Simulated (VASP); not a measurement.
# Y7NbN8 in VASP: single point with PBEsol+U

Aim: the single point of Y7NbN8 with PBEsol+U.

All numbers are computed with VASP 6.6.1; they aren't measurements. Logs are shortened: lines on timing, memory, paths and dates and some standing lists are left out, and cuts for length are marked.

## Step 1: The cell of the first run

The typed cell holds 16 atoms: a = 6.920 Å, b = 6.920 Å, c = 6.920 Å, α = 60.00°, β = 60.00°, γ = 60.00°.

## Step 2: Single point, PBEsol+U, collinear spin

Input file INCAR:

```
PREC = Accurate ; ENCUT = 520
EDIFF = 1E-6 ; ISMEAR = 0
SIGMA = 0.05 ; LREAL = Auto
LASPH = True ; NELM = 150
ALGO = Normal ; ISIF = 2
LWAVE = False ; LCHARG = False
ISPIN = 2 ; MAGMOM = 1 0 0 0 0 0 0 0 0 0 0 0 0 0 0 0
LORBIT = 11 ; NUPDOWN = 1.0
LMAXMIX = 4 ; LDAU = True
LDAUTYPE = 2 ; LDAUL = 2 -1 -1
LDAUU = 2 0 0 ; LDAUJ = 0 0 0
LDAUPRINT = 1 ; GGA = PS
NBANDS = 83
```

Input file KPOINTS:

```
Automatic mesh
0
Gamma
  3 3 3
```

Input file POSCAR:

```
Y7NbN8
1.0
    0.0000000000      4.8935000000      4.8935000000
    4.8935000000      0.0000000000      4.8935000000
    4.8935000000      4.8935000000      0.0000000000
Nb Y N
1 7 8
Direct
    0.2581760925      0.2265717619      0.2576538495
    0.2459013437      0.2555726059      0.7493080406
    0.2493688379      0.7485665575      0.2493472485
    0.2493567502      0.7485699644      0.7528019628
    0.7495799517      0.2554624979      0.2457730494
    0.7495802021      0.2554601932      0.7492758200
    0.7530915186      0.7485243615      0.2492299454
    0.7512697875      0.7474334580      0.7507333629
    0.0007369118      0.9983770403      0.0004870787
    0.0237120374      0.0191800907      0.4785773100
    0.0051380494      0.4941503003      0.0049526694
    0.0051151760      0.4942137322      0.4958582265
    0.4788365201      0.0191671525      0.0234933037
    0.4788808134      0.0191421432      0.4785907344
    0.4960186923      0.4940947668      0.0049885593
    0.5012865240      0.4967830337      0.5009924279
```

Potentials or basis: VASP PAW PBE potentials, release 64 (Nb_sv, Y_sv, N).

Launch:

```bash
$ cat potpaw_PBE.64/Nb_sv/POTCAR potpaw_PBE.64/Y_sv/POTCAR potpaw_PBE.64/N/POTCAR > POTCAR
$ mpirun -np 1 vasp_std > vasp.out
```

OUTCAR:

```text
PREC = Accurate
   ENCUT = 520
   EDIFF = 1E-6
   ISMEAR = 0
   LREAL = Auto
   LASPH = True
   NELM = 150
   ISIF = 2
   ISPIN = 2
   LORBIT = 11
   NUPDOWN = 1.0
   GGA = PS

 ion  position               nearest neighbor table
   1  0.258  0.227  0.258-  13 2.16  14 2.16  10 2.16   7 3.37   3 3.37   4 3.37   6 3.46   5 3.46
                             2 3.46   2 3.46   5 3.46   6 3.46   4 3.55   3 3.55   7 3.55
   2  0.246  0.256  0.749-  11 2.42  12 2.42  16 2.43   9 2.46  13 2.49  14 2.49   8 3.41   5 3.44
                             6 3.44   4 3.44   3 3.44   1 3.46   1 3.46   3 3.48   4 3.48   6 3.49
   3  0.249  0.749  0.249-   9 2.43  12 2.44  15 2.44  10 2.46  13 2.46  16 2.46   1 3.37   7 3.44
                             2 3.44   4 3.44   5 3.44   8 3.46   8 3.46   5 3.48   4 3.48   2 3.48
   4  0.249  0.749  0.753-   9 2.43  11 2.44  15 2.44  10 2.46  14 2.46  16 2.46   1 3.37   7 3.43
                             2 3.44   3 3.44   6 3.44   8 3.46   8 3.46   6 3.48   3 3.48   2 3.48
   5  0.750  0.255  0.246-  11 2.42  15 2.42  16 2.43   9 2.46  10 2.49  14 2.49   8 3.42   2 3.44
                             6 3.44   7 3.44   3 3.44   1 3.46   1 3.46   3 3.48   7 3.48   6 3.48
   6  0.750  0.255  0.749-  12 2.42  15 2.42  16 2.43   9 2.46  10 2.49  13 2.49   8 3.42   2 3.44
                             5 3.44   7 3.44   4 3.44   1 3.46   1 3.46   4 3.48   7 3.48   5 3.48
   7  0.753  0.749  0.249-   9 2.43  12 2.44  11 2.44  14 2.46  13 2.46  16 2.46   1 3.37   4 3.43
                             3 3.44   5 3.44   6 3.44   8 3.46   8 3.46   6 3.48   5 3.48   3 3.49
   8  0.751  0.747  0.751-  11 2.49  12 2.49  15 2.49  10 2.66  13 2.66  14 2.66   2 3.41   5 3.42
                             6 3.42   4 3.46   3 3.46   7 3.46   7 3.46   3 3.46   4 3.46   6 3.50
   9  0.001  0.998  0.000-   3 2.43   4 2.43   7 2.43   2 2.46   6 2.46   5 2.46
  10  0.024  0.019  0.479-   1 2.16   3 2.46   4 2.46   5 2.49   6 2.49   8 2.66
  11  0.005  0.494  0.005-   2 2.42   5 2.42   4 2.44   7 2.44   8 2.49
  12  0.005  0.494  0.496-   2 2.42   6 2.42   3 2.44   7 2.44   8 2.49
  13  0.479  0.019  0.023-   1 2.16   7 2.46   3 2.46   6 2.49   2 2.49   8 2.66
  14  0.479  0.019  0.479-   1 2.16   7 2.46   4 2.46   5 2.49   2 2.49   8 2.66
  15  0.496  0.494  0.005-   5 2.42   6 2.42   3 2.44   4 2.44   8 2.49
  16  0.501  0.497  0.501-   5 2.43   6 2.43   2 2.43   7 2.46   3 2.46   4 2.46

  LATTYP: Found a face centered cubic cell.
 ALAT       =     9.7870000000

  Lattice vectors:

 A1 = (   0.0000000000,   4.8935000000,   4.8935000000)
 A2 = (   4.8935000000,   0.0000000000,   4.8935000000)
 A3 = (   4.8935000000,   4.8935000000,   0.0000000000)

Analysis of symmetry for initial positions (statically):
=====================================================================
 Subroutine PRICEL returns:
 Original cell was already a primitive cell.

 Routine SETGRP: Setting up the symmetry group for a
 face centered cubic supercell.

 Subroutine GETGRP returns: Found  1 space group operations
 (whereof  1 operations were pure point group operations)
 out of a pool of 48 trial point group operations.

The static configuration has the point symmetry C_1 .

Analysis of symmetry for dynamics (positions and initial velocities):
=====================================================================
 Subroutine PRICEL returns:
 Original cell was already a primitive cell.

 Routine SETGRP: Setting up the symmetry group for a
 face centered cubic supercell.

 Subroutine GETGRP returns: Found  1 space group operations
 (whereof  1 operations were pure point group operations)
 out of a pool of 48 trial point group operations.

The dynamic configuration has the point symmetry C_1 .

Analysis of structural, dynamic, and magnetic symmetry:
=====================================================================
 Subroutine PRICEL returns:
 Original cell was already a primitive cell.

 Routine SETGRP: Setting up the symmetry group for a
 face centered cubic supercell.

 Subroutine GETGRP returns: Found  1 space group operations
 (whereof  1 operations were pure point group operations)
 out of a pool of 48 trial point group operations.

[... 163 lines left out ...]

spin component  1

  0.2378  0.0020 -0.0010 -0.0020 -0.0000
  0.0020  0.2383  0.0005 -0.0020 -0.0008
 -0.0010  0.0005  0.2250 -0.0005 -0.0000
 -0.0020 -0.0020 -0.0005  0.2383 -0.0008
 -0.0000 -0.0008 -0.0000 -0.0008  0.2252

spin component  2

  0.1431 -0.0008 -0.0018  0.0008  0.0000
 -0.0008  0.1430  0.0009  0.0008 -0.0015
 -0.0018  0.0009  0.2163 -0.0009 -0.0000
  0.0008  0.0008 -0.0009  0.1430 -0.0015
  0.0000 -0.0015 -0.0000 -0.0015  0.2165

 occupancies and eigenvectors

  o =  0.1414  v =  0.0000  0.0000  0.0000  0.0000  0.0000 -0.5633 -0.5850  0.0004  0.5835  0.0000      0.0000  0.0000  0.0000  0.0000  0.0000  0.0000  0.0000  0.0000  0.0000  0.0000
  o =  0.1438  v =  0.0000  0.0000  0.0000  0.0000  0.0000 -0.0296  0.7198 -0.0011  0.6929  0.0298      0.0000  0.0000  0.0000  0.0000  0.0000  0.0000  0.0000  0.0000  0.0000  0.0000
  o =  0.1438  v =  0.0000  0.0000  0.0000  0.0000  0.0000 -0.8254  0.3730 -0.0303 -0.4228 -0.0011      0.0000  0.0000  0.0000  0.0000  0.0000  0.0000  0.0000  0.0000  0.0000  0.0000
  o =  0.2164  v =  0.0000  0.0000  0.0000  0.0000  0.0000 -0.0247  0.0101  0.9946 -0.0143  0.0991      0.0000  0.0000  0.0000  0.0000  0.0000  0.0000  0.0000  0.0000  0.0000  0.0000
  o =  0.2165  v =  0.0000  0.0000  0.0000  0.0000  0.0000  0.0025 -0.0222 -0.0991 -0.0198  0.9946      0.0000  0.0000  0.0000  0.0000  0.0000  0.0000  0.0000  0.0000  0.0000  0.0000
  o =  0.2249  v =  0.0887 -0.0353  0.9904  0.0478  0.0875  0.0000  0.0000  0.0000  0.0000  0.0000      0.0000  0.0000  0.0000  0.0000  0.0000  0.0000  0.0000  0.0000  0.0000  0.0000
  o =  0.2251  v = -0.0076  0.0747 -0.0874  0.0676  0.9910  0.0000  0.0000  0.0000  0.0000  0.0000      0.0000  0.0000  0.0000  0.0000  0.0000  0.0000  0.0000  0.0000  0.0000  0.0000
  o =  0.2361  v = -0.8359  0.3485  0.1066 -0.4104  0.0047  0.0000  0.0000  0.0000  0.0000  0.0000      0.0000  0.0000  0.0000  0.0000  0.0000  0.0000  0.0000  0.0000  0.0000  0.0000
  o =  0.2364  v =  0.0377 -0.7185 -0.0047 -0.6871  0.1009  0.0000  0.0000  0.0000  0.0000  0.0000      0.0000  0.0000  0.0000  0.0000  0.0000  0.0000  0.0000  0.0000  0.0000  0.0000
  o =  0.2422  v = -0.5403 -0.5962 -0.0015  0.5938  0.0002  0.0000  0.0000  0.0000  0.0000  0.0000      0.0000  0.0000  0.0000  0.0000  0.0000  0.0000  0.0000  0.0000  0.0000  0.0000

 number of electron     130.0000002 magnetization       1.0000000

 Free energy of the ion-electron system (eV)
  ---------------------------------------------------
  ext. energy  EPLUGINS =         0.00000000
  ---------------------------------------------------
  free energy    TOTEN  =      -153.49545203 eV

  energy without entropy =     -153.48695560  energy(sigma->0) =     -153.49120381

 E-fermi :   5.5461     XC(G=0): -11.4849

 val. band max:        5.8145146993   @ k =  -0.3333   0.3333   0.0000
 cond. band min:       5.6378121844   @ k =   0.0000   0.3333   0.0000
 fundamental gap:     -0.1767025149
 Fermi energy:         5.8239042990

 spin component 1

 k-point     1 :       0.0000    0.0000    0.0000
  band No.  band energies     occupation
      1     -51.0643      1.00000
      2     -36.8180      1.00000
      3     -36.1134      1.00000
      4     -36.0356      1.00000
      5     -36.0349      1.00000
      6     -36.0348      1.00000
[... 1109 lines left out ...]
     76       8.5930      0.00000
     77       9.1255      0.00000
 Fermi energy:         5.5461330225

 spin component 2

 k-point     1 :       0.0000    0.0000    0.0000
  band No.  band energies     occupation
      1     -50.8481      1.00000
      2     -36.7743      1.00000
      3     -36.0974      1.00000
      4     -36.0200      1.00000
      5     -36.0192      1.00000
      6     -36.0191      1.00000
[... 1109 lines left out ...]
     76       8.6828      0.00000
     77       9.2237      0.00000
 [bands above 77 left out]

------------------------ aborting loop because EDIFF is reached ----------------------------------------

  FORCE on cell =-STRESS in cart. coord.  units (eV):
  Direction    XX          YY          ZZ          XY          YZ          ZX
  --------------------------------------------------------------------------------------
  -------------------------------------------------------------------------------------
  Total      -16.0112778    -16.0153477    -16.0284991      0.0953603      0.0962588     -0.0970316
  in kB     -109.4580742   -109.4858967   -109.5758041      0.6519130      0.6580550     -0.6633382
  external PRESSURE =    -109.5065917 kB  Pullay stress =       0.0000000 kB

 VOLUME and BASIS-vectors are now :
 -----------------------------------------------------------------------------
  energy-cutoff  :      520.00
  volume of cell :      234.36
      direct lattice vectors                 reciprocal lattice vectors
     0.000000000  4.893500000  4.893500000    -0.102176356  0.102176356  0.102176356
     4.893500000  0.000000000  4.893500000     0.102176356 -0.102176356  0.102176356
     4.893500000  4.893500000  0.000000000     0.102176356  0.102176356 -0.102176356

 POSITION                                       TOTAL-FORCE (eV/Angst)
 -----------------------------------------------------------------------------------
      2.36956      2.52421      2.37211         0.138543     -0.137847      0.138677
      4.91738      4.87006      2.45396        -0.026833      0.025441     -0.008648
      4.88329      2.44047      4.88340        -0.001423      0.027178      0.018478
      7.34696      4.90406      4.88335        -0.027611      0.002845      0.021074
      2.45280      4.87076      4.91818        -0.005928      0.012415     -0.019598
      4.91668      7.33465      4.91817        -0.011326      0.005332     -0.017109
[... 8 lines left out ...]
      2.44226      2.45168      4.84512        -0.007505      0.006997      0.023216
      4.88261      4.90465      4.88405         0.022815     -0.021452      0.018912
 -----------------------------------------------------------------------------------
    total drift:                                0.002179     -0.001812      0.002823

  FREE ENERGIE OF THE ION-ELECTRON SYSTEM (eV)
  ---------------------------------------------------
  free  energy   TOTEN  =      -153.4954520259 eV

  energy  without entropy=     -153.4869556002  energy(sigma->0) =     -153.49120381

 total charge

# of ion       s       p       d       f       tot
--------------------------------------------------
    1        2.164   6.040   2.001   0.000  10.205
    2        2.190   6.509   1.093   0.093   9.885
    3        2.190   6.511   1.093   0.093   9.887
    4        2.190   6.511   1.093   0.093   9.887
    5        2.190   6.509   1.093   0.093   9.885
    6        2.190   6.509   1.093   0.093   9.885
[... 8 lines left out ...]
   15        1.237   2.374   0.000   0.000   3.611
   16        1.237   2.393   0.000   0.000   3.630
--------------------------------------------------
tot         27.372  70.537   9.604   0.626 108.139

 magnetization (x)

# of ion       s       p       d       f       tot
--------------------------------------------------
    1        0.004   0.002   0.300   0.000   0.306
    2        0.002   0.001   0.034   0.002   0.040
    3        0.002   0.001   0.034   0.003   0.039
    4        0.002   0.001   0.034   0.003   0.039
    5        0.002   0.001   0.034   0.002   0.040
    6        0.002   0.001   0.034   0.002   0.040
[... 8 lines left out ...]
   15        0.000   0.004   0.000   0.000   0.004
   16        0.000   0.004   0.000   0.000   0.004
--------------------------------------------------
tot          0.016   0.050   0.597   0.019   0.681
```

It took 42 min on 1 thread of Oxide Virtual Turin-like, shared host; peak memory 0.69 GiB.

Results:

* Free energy: -153.4955 eV
* Pressure: -11.0 GPa
* Largest force: 0.240 eV/Å
* Net moment: 1.00 μB per cell
* Site moments: Nb +0.31; Y +0.04, +0.10 (each value once); N +0.00, +0.01 (each value once) μB
* Valence electrons inside the program's atomic spheres: Nb 10.21; Y 9.88, 9.89, 9.66 (each value once); N 3.63, 3.62, 3.61 (each value once)

Forces on the atoms (eV/Å):
```
Nb   0.139 -0.138  0.139
Y   -0.027  0.025 -0.009
Y   -0.001  0.027  0.018
Y   -0.028  0.003  0.021
Y   -0.006  0.012 -0.020
Y   -0.011  0.005 -0.017
Y    0.014 -0.010 -0.030
Y    0.023 -0.028  0.003
N    0.001 -0.003  0.001
N    0.027 -0.025 -0.200
N   -0.008 -0.028 -0.003
N    0.027  0.009 -0.005
N   -0.194 -0.028  0.030
N    0.029  0.191  0.028
N   -0.008  0.007  0.023
N    0.023 -0.021  0.019
```

Eigenvalues of the final occupation matrices:
| site | spin | trace | eigenvalues |
| --- | --- | --- | --- |
| site 1 d | 1 | 1.16 | 0.22 0.23 0.24 0.24 0.24 |
| site 1 d | 2 | 0.86 | 0.14 0.14 0.14 0.22 0.22 |

Caveat: the k points lie up to 0.37 Å⁻¹ apart; the PAW data sets were made with another functional, which shifts forces and pressure a little; the total moment is fixed, so each spin has its own Fermi level and the state may be an excited one.
